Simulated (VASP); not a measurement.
A run of VASP 6.6.1:

File INCAR:

```
SYSTEM = Si16H6O
PREC     = Accurate       ! precision mode
ENCUT    = 520            ! plane-wave cutoff, eV
EDIFF    = 1E-6           ! SCF threshold, eV
ISMEAR   = -1             ! smearing method
SIGMA    = 0.02           ! smearing width, eV
LREAL    = Auto         
LASPH    = .TRUE.         ! aspherical terms in the spheres
NELM     = 100            ! most SCF steps
ALGO     = Normal         ! electronic algorithm
ISIF     = 2              ! what is computed and relaxed
LWAVE    = .FALSE.        ! write WAVECAR
LCHARG   = .FALSE.        ! write CHGCAR
GGA      = PS             ! functional
NBANDS   = 55             ! bands
```

Contents of KPOINTS:

```
regular mesh
0
G
  2 2 1
  0 0 0
```

The input POSCAR:

```
Si16H6O
1.0
    7.6791800000      0.0000000000      0.0000000000
    3.8395900000      6.6503650000      0.0000000000
    0.0000000000      0.0000000000     18.4187650000
H Si O
6 16 1
Direct
    0.1666668792      0.1666675438      0.0542924566
    0.6666681814      0.1666675438      0.0542924566
    0.1666662146      0.6666701752      0.0542924566
    0.6666675168      0.6666701752      0.0542924566
    0.6961853442      0.2850219499      0.4230413928
    0.6296395503      0.5306776395      0.4250284968
    0.1666668792      0.1666675438      0.1357311416
    0.6666681814      0.1666675438      0.1357311416
    0.1666662146      0.6666701752      0.1357311416
    0.6666675168      0.6666701752      0.1357311416
   -0.1701515413      0.3212906359      0.1634582992
    0.3327936590      0.3338162642      0.1776340596
   -0.1700663064      0.8422695596      0.1727423093
    0.3308076475      0.8513066576      0.1805441353
   -0.1868830973      0.3470185471      0.2951229358
    0.2821897418      0.3272000860      0.3038477335
   -0.2029766527      0.8156845527      0.3021538089
    0.2620427234      0.8284808428      0.3086363282
   -0.0837791687      0.0235325430      0.3472871281
    0.4735250037     -0.0213522115      0.3131751776
   -0.0272544509      0.4804397954      0.3616746291
    0.4622415327      0.4706658958      0.3346261272
    0.5746071634      0.4371790120      0.4303111528
```

Potentials or basis: VASP PAW PBE potentials, release 64 (H, Si, O).

Run with:

```console
$ cat potpaw_PBE.64/H/POTCAR potpaw_PBE.64/Si/POTCAR potpaw_PBE.64/O/POTCAR > POTCAR
$ mpirun -np 1 vasp_std > vasp.out
```

Hardware: 1 thread of Intel(R) Xeon(R) 6975P-C (Granite Rapids) (shared host).

Task: How long does it take, and how much memory?

Result: Wall time 6.1 min on 1 thread of Intel(R) Xeon(R) 6975P-C (Granite Rapids), on a shared host, peak memory 0.96 GiB. Counts: scf iterations 24, k points 4.
